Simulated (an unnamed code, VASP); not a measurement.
**Cu12CO: VASP beside the unnamed code**

INCAR

```
SYSTEM = Cu12CO
PREC = Accurate ; ENCUT = 520
EDIFF = 1E-6 ; ISMEAR = 0
SIGMA = 0.1 ; LREAL = .FALSE.
LASPH = .TRUE. ; NELM = 100
ALGO = Normal ; ISIF = 2
LWAVE = .FALSE. ; LCHARG = .TRUE.
LDIPOL = .TRUE. ; IDIPOL = 3
DIPOL = 0.5 0.5 0.300 ; GGA = PE
IVDW = 12 ; LELF = .TRUE.
LVHAR = .TRUE. ; LVACPOTAV = .TRUE.
NBANDS = 84
```

The input KPOINTS:

```
Automatic mesh
0
G
  6 6 1
  0 0 0
```

The input POSCAR:

```
Cu12CO
1.0
    5.0393684026      0.0000000000      0.0000000000
   -2.5196842013      4.3642210557      0.0000000000
    0.0000000000      0.0000000000     22.8721942842
Cu O C
12 1 1
Direct
    0.3333333333      0.1666666667      0.1748848383
    0.3333333333      0.6666666667      0.1748848383
    0.8333333333      0.1666666667      0.1748848383
    0.8333333333      0.6666666667      0.1748848383
    0.1666666667      0.3333333333      0.2649977782
    0.1666666667      0.8333333333      0.2649977782
    0.6666666667      0.3333333333      0.2649977782
    0.6666666667      0.8333333333      0.2649977782
    0.0000000000      0.0000000000      0.3551121586
    0.0000000000      0.5000000000      0.3551121586
    0.5000000000      0.0000000000      0.3551121586
    0.5000000000      0.5000000000      0.3551121586
    0.0000000000      0.2500000000      0.4862757874
    0.0000000000      0.2500000000      0.5365551784
```

Input for the unnamed code:

```yaml
crystal:
  lattice:
    - [5.0393684011, 0.0, 0.0]
    - [-2.5196842005, 4.3642210544, 0.0]
    - [0.0, 0.0, 22.8721943999]
  atoms:
    - { symbol: Cu, position: [0.3333333333, 0.1666666667, 0.1748848375] }
    - { symbol: Cu, position: [0.3333333333, 0.6666666667, 0.1748848375] }
    - { symbol: Cu, position: [0.8333333333, 0.1666666667, 0.1748848375] }
    - { symbol: Cu, position: [0.8333333333, 0.6666666667, 0.1748848375] }
    - { symbol: Cu, position: [0.1666666667, 0.3333333333, 0.2649977796] }
    - { symbol: Cu, position: [0.1666666667, 0.8333333333, 0.2649977796] }
    - { symbol: Cu, position: [0.6666666667, 0.3333333333, 0.2649977796] }
    - { symbol: Cu, position: [0.6666666667, 0.8333333333, 0.2649977796] }
    - { symbol: Cu, position: [0.0, 0.0, 0.3551121619] }
    - { symbol: Cu, position: [0.0, 0.5, 0.3551121619] }
    - { symbol: Cu, position: [0.5, 0.0, 0.3551121619] }
    - { symbol: Cu, position: [0.5, 0.5, 0.3551121619] }
    - { symbol: O, position: [0.0, 0.25, 0.48627579] }
    - { symbol: C, position: [0.0, 0.25, 0.5365551807] }
basis:
  ecutwfc: 420
kpoints:
  mp_grid: { grid: [6, 6, 1] }
hamiltonian:
  xc: pbe
  dispersion: d3bj
scf:
  occupations: { method: gaussian, width: 0.1 }
output:
  forces: true
  eigenvalues: true
efield:
  axis: 3
  dipole_correction: true
  ramp_width: 0.04
```

Alike in both runs: task single point; functional PBE; dispersion D3(BJ); k mesh 6 × 6 × 1; occupations gaussian, width 0.1 eV; no spin polarisation.

|  | VASP | unnamed code |
| --- | --- | --- |
| version | VASP 6.6.1 | unnamed code |
| potentials or method | VASP PAW PBE potentials, release 64 (Cu, O, C) | scalar-relativistic, plane waves, PAW |
| plane-wave cutoff (eV) | 520 | 420 |
| valence electrons in the cell | 142 | 238 |

The unnamed code gave:

| Item | Value |
| --- | --- |
| gap on the k mesh at the Fermi level (eV) | none |
| rms of the force components (eV/Å) | 0.342 |
| work function, face that differs most (eV) | 4.80 |

Q: Which values does VASP return?

A: gap on the k mesh at the Fermi level (eV): none; rms of the force components (eV/Å): 0.159; work function, face that differs most (eV): 4.75.

Atom by atom the forces differ by 0.185 eV/Å (rms over components). A gap of «none» marks a metal or a gap that the smearing closes. One of these differences is far larger than is usual between the two programs; its cause wasn't traced. VASP's potentials hold 142 valence electrons a cell and the unnamed code's 238, so a difference there can come from the potentials and not from the codes.

Noted on VASP's run: the standard files for N, O and F lose accuracy on very short bonds.

How long it took:

|  | VASP | unnamed code |
| --- | --- | --- |
| wall time | not given | 27 s |
| run on | 1 core | 4 threads |
| processor | Intel Xeon 6975P-C (Granite Rapids) | Arm Neoverse V2 |
| launch command | `mpirun -np 1 vasp_std > vasp.out` | `dft run input.yaml --threads 4 --pin off --max-ram 12288MiB --backend cpu --events-out ev --progress --plain --runs-dir out` |

Each run was timed once on a shared host, so it is rough. A time includes anything else that the run computed. The unnamed code was a development build. These times show the scale of the cost.
